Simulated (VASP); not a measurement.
Zr, 1 atom in the cell. Symmetry: R-3m, No. 166, trigonal system. The conventional cell has a = 5.094 Å, b = 5.094 Å, c = 3.166 Å, α = 90.00°, β = 90.00°, γ = 120.00°. Within 4.1 Å of Zr (site symmetry -3m) lie 14 Zr at 3.12 to 3.62 Å. This isn't the form of Zr at room conditions, which is hcp. This cell differs from its parent crystal: equal xy, yz and zx shear strains of +1 %.

- Program: VASP 6.6.1
- Task: electric field gradients
- Functional: PBE
- Potentials or basis: VASP PAW PBE potentials, release 64 (Zr_sv)
- Cutoff: 520 eV
- k mesh: 14 × 14 × 14
- Occupations: fermi-dirac, width 0.08 eV
- Spin: no spin polarisation
- Dipole correction: no
- Further INCAR settings: ALGO = Normal; EDIFF = 1e-08; NBANDS = 12

Potentials or basis: VASP PAW PBE potentials, release 64 (Zr_sv).

Command:

```console
$ cat potpaw_PBE.64/Zr_sv/POTCAR > POTCAR
$ mpirun -np 1 vasp_std > vasp.out
```

Hardware: 1 thread of Intel(R) Xeon(R) Platinum 8175M CPU @ 2.50GHz (Skylake/Cascade Lake), with other jobs on the host.

Estimate the wall time of this run.

Wall time 94 s on 1 thread of Intel(R) Xeon(R) Platinum 8175M CPU @ 2.50GHz (Skylake/Cascade Lake) (shared host), peak memory 0.2 GiB. Counts: scf iterations 14, k points 288.
